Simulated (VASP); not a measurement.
# K2MnSe2O6 (P1) in VASP: single point with LDA

Aim: the single point of K2MnSe2O6 with LDA.

All numbers are computed with VASP 6.6.1; they aren't measurements. Logs are shortened: lines on timing, memory, paths and dates and some standing lists are left out, and cuts for length are marked.

## Step 1: The cell of the first run

The typed cell holds 11 atoms: a = 5.779 Å, b = 5.775 Å, c = 7.222 Å, α = 113.59°, β = 113.60°, γ = 60.01°.

## Step 2: Single point, LDA

INCAR reads:

```
SYSTEM = K2MnSe2O6
  PREC = Accurate
  ENCUT = 520
  EDIFF = 1E-6
  ISMEAR = 0
  SIGMA = 0.2029
  LREAL = .FALSE.
  LASPH = .TRUE.
  NELM = 80
  ALGO = Normal
  ISIF = 2
  LWAVE = .FALSE.
  LCHARG = .TRUE.
  LELF = .TRUE.
  LVHAR = .TRUE.
  NBANDS = 50
```

KPOINTS reads:

```
Automatic mesh
0
Gamma
  4 4 3
  0 0.5 0.5
```

POSCAR reads:

```
K2MnSe2O6
1.0
    2.8908830000      5.0038680000     -0.0012040000
   -2.8874020000      5.0018580000     -0.0012350000
   -0.0011250000     -3.3368020000      6.4052080000
K Mn Se O
2 1 2 6
Direct
    0.1758550000      0.1889630000      0.5729390000
    0.8177640000      0.7920330000      0.3903940000
    0.0130540000      0.0158360000      0.0411390000
    0.6133270000      0.6110810000      0.8908000000
    0.3733900000      0.3619170000      0.0950330000
    0.7460630000      0.2245840000      0.7418340000
    0.7323590000      0.7891730000      0.7640930000
    0.2106230000      0.7593950000      0.7356410000
    0.2381370000      0.7161980000      0.2207160000
    0.6842870000      0.2580070000      0.1941920000
    0.2264480000      0.2579320000      0.2008310000
```

Potentials or basis: VASP PAW LDA potentials, release 64 (K_sv, Mn_pv, Se, O).

Command:

```
$ cat potpaw_LDA.64/K_sv/POTCAR potpaw_LDA.64/Mn_pv/POTCAR potpaw_LDA.64/Se/POTCAR potpaw_LDA.64/O/POTCAR > POTCAR
$ mpirun -np 1 vasp_std > vasp.out
```

OUTCAR:

```text
SYSTEM = K2MnSe2O6
   PREC = Accurate
   ENCUT = 520
   EDIFF = 1E-6
   ISMEAR = 0
   LREAL = .FALSE.
   LASPH = .TRUE.
   NELM = 80
   ISIF = 2

 ion  position               nearest neighbor table
   1  0.176  0.189  0.573-   9 2.87   2 3.38   3 3.41   2 3.53   2 3.71
   2  0.818  0.792  0.390-   8 2.61   6 2.75   4 3.21   1 3.38   1 3.53   1 3.71
   3  0.013  0.016  0.041-  11 2.02   9 2.14  10 2.14   7 2.40   6 2.46   8 2.46   1 3.41
   4  0.613  0.611  0.891-   6 1.94   8 2.02   7 2.08   2 3.21
   5  0.373  0.362  0.095-  10 1.53  11 1.75   9 1.76
   6  0.746  0.225  0.742-   4 1.94   3 2.46   2 2.75
   7  0.732  0.789  0.764-   4 2.08   3 2.40
   8  0.211  0.759  0.736-   4 2.02   3 2.46   2 2.61
   9  0.238  0.716  0.221-   5 1.76   3 2.14   1 2.87
  10  0.684  0.258  0.194-   5 1.53   3 2.14
  11  0.226  0.258  0.201-   5 1.75   3 2.02

  LATTYP: Found a triclinic cell.
 ALAT       =     5.7782853497
 B/A-ratio  =     0.9995071008
 C/A-ratio  =     1.2496575469
 COS(alpha) =     0.0003207043
 COS(beta)  =     0.4002798717
 COS(gamma) =     0.4996438878

  Lattice vectors:

 A1 = (  -5.7782850000,  -0.0020100000,  -0.0000310000)
 A2 = (  -2.8874020000,   5.0018580000,  -0.0012350000)
 A3 = (  -2.8897580000,  -1.6670660000,  -6.4040040000)

Analysis of symmetry for initial positions (statically):
=====================================================================
 Subroutine PRICEL returns:
 Original cell was already a primitive cell.

 Routine SETGRP: Setting up the symmetry group for a
 triclinic supercell.

 Subroutine GETGRP returns: Found  1 space group operations
 (whereof  1 operations were pure point group operations)
 out of a pool of  2 trial point group operations.

The static configuration has the point symmetry C_1 .

Analysis of symmetry for dynamics (positions and initial velocities):
=====================================================================
 Subroutine PRICEL returns:
 Original cell was already a primitive cell.

 Routine SETGRP: Setting up the symmetry group for a
 triclinic supercell.

 Subroutine GETGRP returns: Found  1 space group operations
 (whereof  1 operations were pure point group operations)
 out of a pool of  2 trial point group operations.

The dynamic configuration has the point symmetry C_1 .

 Subroutine INISYM returns: Found  1 space group operations
 (whereof  1 operations are pure point group operations),
 and found     1 'primitive' translations

----------------------------------------------------------------------------------------

                                     Primitive cell

  volume of cell :     185.1380

  direct lattice vectors                    reciprocal lattice vectors
     2.890883000  5.003868000 -0.001204000     0.173026702  0.099895269  0.052070969
    -2.887402000  5.001858000 -0.001235000    -0.173096800  0.100015687  0.052072908
    -0.001125000 -3.336802000  6.405208000    -0.000000851  0.000038062  0.156142783

  length of vectors
     5.778918664  5.775437238  7.222252999     0.206467165  0.206584674  0.156142788

  position of ions in fractional coordinates (direct lattice)
     0.175855000  0.188963000  0.572939000
     0.817764000  0.792033000  0.390394000
     0.013054000  0.015836000  0.041139000
     0.613327000  0.611081000  0.890800000
     0.373390000  0.361917000  0.095033000
     0.746063000  0.224584000  0.741834000
     0.732359000  0.789173000  0.764093000
     0.210623000  0.759395000  0.735641000
     0.238137000  0.716198000  0.220716000
     0.684287000  0.258007000  0.194192000
     0.226448000  0.257932000  0.200831000

  ion indices of the primitive-cell ions
   primitive index   ion index
                 1           1
                 2           2
                 3           3
                 4           4
                 5           5
                 6           6
                 7           7
                 8           8
                 9           9
                10          10
                11          11

----------------------------------------------------------------------------------------

 KPOINTS: Automatic mesh

Automatic generation of k-mesh.
 Grid dimensions read from file:
 generate k-points for:    4    4    3

 Generating k-lattice:

  Cartesian coordinates                     Fractional coordinates (reciprocal lattice)
     0.043256675  0.024973817  0.013017742     0.250000000  0.000000000 -0.000000000
    -0.043274200  0.025003922  0.013018227    -0.000000000  0.250000000  0.000000000
    -0.000000284  0.000012687  0.052047594     0.000000000  0.000000000  0.333333333

  Length of vectors
     0.051616791  0.051646169  0.052047596

  Shift w.r.t. Gamma in fractional coordinates (k-lattice)
     0.000000000  0.500000000  0.500000000

 Subroutine IBZKPT returns following result:
 ===========================================

 Found     24 irreducible k-points:

 Following reciprocal coordinates:
            Coordinates               Weight
 -0.000000  0.125000  0.166667      2.000000
  0.250000  0.125000  0.166667      2.000000
  0.500000  0.125000  0.166667      2.000000
 -0.250000  0.125000  0.166667      2.000000
 -0.000000  0.375000  0.166667      2.000000
  0.250000  0.375000  0.166667      2.000000
[... 16 lines left out ...]
  0.500000  0.375000  0.500000      2.000000
 -0.250000  0.375000  0.500000      2.000000
   k-points           NKPTS =     24   k-points in BZ     NKDIM =     24   number of bands    NBANDS=     50
   number of dos      NEDOS =    301   number of ions     NIONS =     11
   total plane-waves  NPLWV = 124416
   dimension x,y,z NGX =    48 NGY =   48 NGZ =   54
   dimension x,y,z NGXF=    96 NGYF=   96 NGZF=  108
   ions per type =               2   1   2   6
   NGX,Y,Z   is equivalent  to a cutoff of  13.81, 13.82, 12.43 a.u.
   NGXF,Y,Z  is equivalent  to a cutoff of  27.62, 27.63, 24.86 a.u.
 SYSTEM =  K2MnSe2O6
   PREC   = accura    normal or accurate (medium, high low for compatibility)
   ISTART =      0    job   : 0-new  1-cont  2-samecut
   ICHARG =      2    charge: 1-file 2-atom 10-const
   ISPIN  =      1    spin polarized calculation?
   LNONCOLLINEAR =      F non collinear calculations
   LSORBIT =      F    spin-orbit coupling
   LASPH  =      T    aspherical Exc in radial PAW
   ENCUT  =  520.0 eV  38.22 Ry    6.18 a.u.  10.74 10.74 13.43*2*pi/ulx,y,z
   NELM   =     80;   NELMIN=  2; NELMDL= -5     # of ELM steps
   EDIFF  = 0.1E-05   stopping-criterion for ELM
   LREAL  =      F    real-space projection
   EDIFFG = 0.1E-04   stopping-criterion for IOM
   NSW    =      0    number of steps for IOM
   IBRION =     -1    ionic relax: 0-MD 1-quasi-New 2-CG
   NFREE  =      0    steps in history (QN), initial steepest desc. (CG)
   ISIF   =      2    stress and relaxation
   ISYM   =      2    0-nonsym 1-usesym 2-fastsym
   POTIM  = 0.5000    time-step for ionic-motion
   TEBEG  =    0.0;   TEEND  =   0.0 temperature during run
   PSTRESS=    0.0 pullay stress
   NELECT =      79.0000    total number of electrons
   NUPDOWN=      -1.0000    fix difference up-down
   EMIN   =  10.00;   EMAX   =-10.00  energy-range for DOS
   EFERMI =   0.00;   METHOD = LEGACY
   ISMEAR =     0;   SIGMA  =   0.20  broadening in eV -4-tet -1-fermi 0-gaus
   EFERMI_NEDOS =   21; number of points for ismear=-14 and -15
   IALGO  =     38    algorithm
   IMIX   =      4    mixing-type and parameters
     AMIX     =   0.40;   BMIX     =  1.00
     AMIX_MAG =   1.60;   BMIX_MAG =  1.00
  volume/ion in A,a.u.               =      16.83       113.58
  Fermi-wavevector in a.u.,A,eV,Ry     =   1.232495  2.329079 20.667863  1.519045
  Thomas-Fermi vector in A             =   2.367263
   LORBIT       =      0    0 simple, 1 ext, 2 COOP (PROOUT), +10 PAW based schemes
   GGA     = CA    functional components
   LHFCALC =     F    Hartree Fock is set to
   AEXX    =    0.0000 exact exchange contribution
   IVDW    =     0    specifies the selected vdW correction
   LEPSILON=     F    determine dielectric tensor
   LRPA    =     F    only Hartree local field effects (RPA)
 non-spin polarized calculation
 Gauss-broadening in eV      SIGMA  =   0.20
  energy-cutoff  :      520.00
  volume of cell :      185.14
 maximum number of plane-waves:      4999
 NGX is ok and might be reduce to    48
   NGX = 21   NGY = 21   NGZ = 27

 number of electron      78.9999995 magnetization

 Free energy of the ion-electron system (eV)
  ---------------------------------------------------
  ext. energy  EPLUGINS =         0.00000000
  ---------------------------------------------------
  free energy    TOTEN  =       -62.45746459 eV

  energy without entropy =      -62.23754184  energy(sigma->0) =      -62.34750321

 E-fermi :   2.5377     XC(G=0):  -9.7454

 val. band max:        2.5208733070   @ k =  -0.2500   0.3750   0.1667
 cond. band min:       2.6871919007   @ k =   0.5000   0.1250   0.5000
 fundamental gap:      0.1663185936
 Fermi energy:         2.5376577297

 k-point     1 :      -0.0000    0.1250    0.1667
  band No.  band energies     occupation
      1     -45.2226      2.00000
      2     -45.1225      2.00000
      3     -45.0114      2.00000
      4     -27.3265      2.00000
      5     -27.1571      2.00000
      6     -21.0027      2.00000
[... 42 lines left out ...]
     49       6.7386      0.00000
     50       8.3871      0.00000

 k-point     2 :       0.2500    0.1250    0.1667
  band No.  band energies     occupation
      1     -45.2226      2.00000
      2     -45.1225      2.00000
      3     -45.0114      2.00000
      4     -27.3246      2.00000
      5     -27.1587      2.00000
      6     -20.9961      2.00000
[... 1158 lines left out ...]
 k-point    24 :      -0.2500    0.3750    0.5000
  band No.  band energies     occupation
      1     -45.2226      2.00000
      2     -45.1225      2.00000
      3     -45.0114      2.00000
      4     -27.3183      2.00000
      5     -27.1647      2.00000
      6     -20.9849      2.00000
[... 42 lines left out ...]
     49       7.7955      0.00000
     50       8.1083      0.00000

------------------------ aborting loop because EDIFF is reached ----------------------------------------

  FORCE on cell =-STRESS in cart. coord.  units (eV):
  Direction    XX          YY          ZZ          XY          YZ          ZX
  --------------------------------------------------------------------------------------
  -------------------------------------------------------------------------------------
  Total      -11.0014769    -13.7371144    -14.2813390      4.7493194      1.9625895      3.5695793
  in kB      -95.2063628   -118.8804656   -123.5901648     41.1004298     16.9841752     30.8910032
  external PRESSURE =    -112.5589978 kB  Pullay stress =       0.0000000 kB

 VOLUME and BASIS-vectors are now :
 -----------------------------------------------------------------------------
  energy-cutoff  :      520.00
  volume of cell :      185.14
      direct lattice vectors                 reciprocal lattice vectors
     2.890883000  5.003868000 -0.001204000     0.173026702  0.099895269  0.052070969
    -2.887402000  5.001858000 -0.001235000    -0.173096800  0.100015687  0.052072908
    -0.001125000 -3.336802000  6.405208000    -0.000000851  0.000038062  0.156142783

 POSITION                                       TOTAL-FORCE (eV/Angst)
 -----------------------------------------------------------------------------------
     -0.03788     -0.08666      3.66935         0.149832      0.073925      0.281439
      0.07670      6.75095      2.49859        -0.024867     -0.122333      0.423305
     -0.00803      0.00726      0.26347         0.395817     -0.343031     -3.380783
      0.00762      3.15312      5.70427        -0.584987      0.602206     -6.165784
      0.03432      3.36155      0.60781        -7.042499     -3.431993     -4.562733
      1.50748      2.38118      4.75043        -2.194831      1.189611      3.140144
     -0.16236      5.06233      4.89232         0.503332     -2.165319      3.037345
     -1.58462      2.39763      4.71074         2.343556      0.891107      3.390561
     -1.37977      4.03744      1.41256        -0.788920      0.650516     -0.311783
      1.23301      4.06662      1.24270         6.927896      3.819076      3.922176
     -0.09034      1.75312      1.28577         0.315670     -1.163765      0.226113
 -----------------------------------------------------------------------------------
    total drift:                                0.000409      0.000275      0.000402

  FREE ENERGIE OF THE ION-ELECTRON SYSTEM (eV)
  ---------------------------------------------------
  free  energy   TOTEN  =       -62.4574645891 eV

  energy  without entropy=      -62.2375418388  energy(sigma->0) =      -62.34750321
```

Run time: 13 min. Hardware: 1 thread of AMD EPYC 7R43 (Zen 3), shared host; peak memory 0.36 GiB.

Results:

- Free energy: -62.4575 eV
- Pressure: -11.3 GPa
- Largest force: 9.066 eV/Å
- Band gap on the k mesh: zero (an odd number of electrons rules out a gap without spin polarisation)

Forces in eV/Å, atoms in the order of the input:
```
K    0.150  0.074  0.281
K   -0.025 -0.122  0.423
Mn   0.396 -0.343 -3.381
Se  -0.585  0.602 -6.166
Se  -7.042 -3.432 -4.563
O   -2.195  1.190  3.140
O    0.503 -2.165  3.037
O    2.344  0.891  3.391
O   -0.789  0.651 -0.312
O    6.928  3.819  3.922
O    0.316 -1.164  0.226
```

Stress tensor (GPa, compression positive):
```
 -9.52   4.11   3.09
  4.11 -11.89   1.70
  3.09   1.70 -12.36
```

Levels at points of the mesh, in eV from the Fermi level:
| k point | band 37 | band 38 | band 39 | band 40 | band 41 | band 42 | band 43 | band 44 |
| --- | --- | --- | --- | --- | --- | --- | --- | --- |
| (0.00, 0.12, 0.17) | -1.69 | -0.40 | -0.25 | -0.13 | 0.44 | 0.59 | 0.75 | 0.84 |

Caveat: the cell stands under tension; an odd number of electrons without spin polarisation forces a metal; a magnetic or distorted state may lie lower; the run has no spin polarisation; semilocal functionals often make such compounds metallic where correlation or magnetic order opens a gap, which also shifts bond lengths. With open d or f shells a metallic result of LDA can be an artefact of self-interaction; +U or a hybrid may open a gap.
